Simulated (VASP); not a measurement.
A run of VASP 6.6.1 is set up as follows.

File INCAR:

```
SYSTEM = LaSi7O15
PREC     = Accurate       ! precision mode
ENCUT    = 520            ! plane-wave cutoff, eV
EDIFF    = 1E-6           ! SCF threshold, eV
ISMEAR   = -1             ! smearing method
SIGMA    = 0.01           ! smearing width, eV
LREAL    = .False.        ! projectors in reciprocal space
LASPH    = .True.         ! aspherical terms in the spheres
NELM     = 200            ! most SCF steps
ALGO     = Normal         ! electronic algorithm
ISIF     = 2              ! what is computed and relaxed
LWAVE    = .False.        ! write WAVECAR
LCHARG   = .False.        ! write CHGCAR
GGA      = PE             ! functional
NBANDS   = 82             ! bands
NELECT   = 128.0        
GGA_COMPAT= .False.      
LMAXMIX  = 6              ! l up to which the mixer works
```

The input KPOINTS:

```
regular mesh
0
Gamma
  1 1 1
  0 0 0
```

Contents of POSCAR:

```
LaSi7O15
1.0
    0.0000000000      5.0813926900      7.0944098900
    5.0813926900      0.0000000000      7.0944098900
    5.0813926900      5.0813926900      0.0000000000
Si La O
7 1 15
Direct
    0.2406291970      0.2501802738      0.4610787808
    0.7626419577      0.7326247792      0.9370734435
   -0.1372287459      0.7201724478      0.2986003373
    0.5954256107      0.1503231530      0.6035986759
    0.4229501223      0.8790451661      0.3013614633
    0.9599081220      0.2872050941      0.8925053836
    0.0076156940     -0.0217258584      0.3252716828
    0.4393380321      0.5514691617      0.8076610648
    0.1494502453      0.1723791475      0.6995526162
    0.5380762493      0.7846323289      0.0919436084
    0.9347794720      0.8518217475      0.3061468073
    0.4486767574      0.2218911224      0.4525608118
    0.8742394858      0.7585416854      1.0498061106
    0.2332472396      0.8413809297      0.4155259974
    0.7370414592      0.3621114794      0.8796268006
    0.0530104715      0.1020348311      0.0945799434
    0.6276301308      0.7513008675      0.4196881713
    0.3059525020      0.1215792873      0.2947498373
    0.9245699855      0.4977098116      0.8927661330
    0.4599318539      0.3197081883      0.7493422176
    0.8042218107      0.1453315330      0.4695223438
    0.0504666736      0.4858758794      0.3812786712
    0.6945951824      0.9062953174      0.7254798127
```

Potentials or basis: VASP PAW PBE potentials, release 64 (Si, La, O).

Run with:

```sh
$ cat potpaw_PBE.64/Si/POTCAR potpaw_PBE.64/La/POTCAR potpaw_PBE.64/O/POTCAR > POTCAR
$ mpirun -np 1 vasp_gam > vasp.out
```

(1) What does it give for the largest force?

## Answers

(1) 0.101 eV/Å.

Caveat: the k points lie up to 0.98 Å⁻¹ apart; the cell carries a net charge on a neutralising background, which shifts energy and pressure.

The PBE single point behind this (23 atoms in its input) took 73 s (wall time) on one MPI rank of Intel Xeon Platinum 8488C (Sapphire Rapids). The host was shared, so the time is rough.
